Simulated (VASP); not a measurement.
Crystal: K2S.

```
CELL_PARAMETERS angstrom
0.00000 3.70694 3.70694
3.70694 0.00000 3.70694
3.70694 3.70694 0.00000
ATOMIC_POSITIONS crystal
K 0.25000 0.25000 0.25000
K 0.75000 0.75000 0.75000
S 0.00000 0.00000 0.00000
```

Base run:

* Program: VASP 6.6.1
* Functional: r2SCAN
* Potentials or basis: VASP PAW PBE potentials, release 64 (K_sv, S)
* Cutoff: 550 eV
* k mesh: 6 × 6 × 6
* Occupations: gaussian, width 0.01 eV
* Spin: no spin polarisation

Its results: band gap on the k mesh 2.75 eV (least direct gap 2.94 eV); pressure 0.0 GPa.

Question: After a change of settings the same cell gave: band gap on the k mesh 2.37 eV (least direct gap 2.56 eV); pressure 0.4 GPa. Which change was it?
A. functional from r2SCAN to PBE; cutoff from 550 eV to 500 eV; occupations from gaussian, width 0.01 eV to fermi-dirac, width 0.02 eV
B. functional from r2SCAN to LDA; potentials or basis from VASP PAW PBE potentials, release 64 (K_sv, S) to VASP PAW LDA potentials, release 64 (K_sv, S); cutoff from 550 eV to 500 eV
C. functional from r2SCAN to HSE06; cutoff from 550 eV to 400 eV; k mesh from 6 × 6 × 6 to 4 × 4 × 4
D. functional from r2SCAN to PBEsol; cutoff from 550 eV to 500 eV

Answer: A.

Caveats: the PAW data sets were made with another functional, which shifts forces and pressure a little (at least some runs).

Run times: 7 timed runs behind this (inputs of 3 atoms) took 35 s to 36 min of wall time each (median 56 s), on one MPI rank of Intel Xeon Platinum 8259CL (Skylake/Cascade Lake). For example: PBE single point (2 runs), 35 to 54 s each; PBEsol single point, 52 s; r2SCAN single point, 3.3 min; HSE06 single point, 23 min. This isn't a like-for-like benchmark. The hosts were shared with other jobs, which can slow a run.
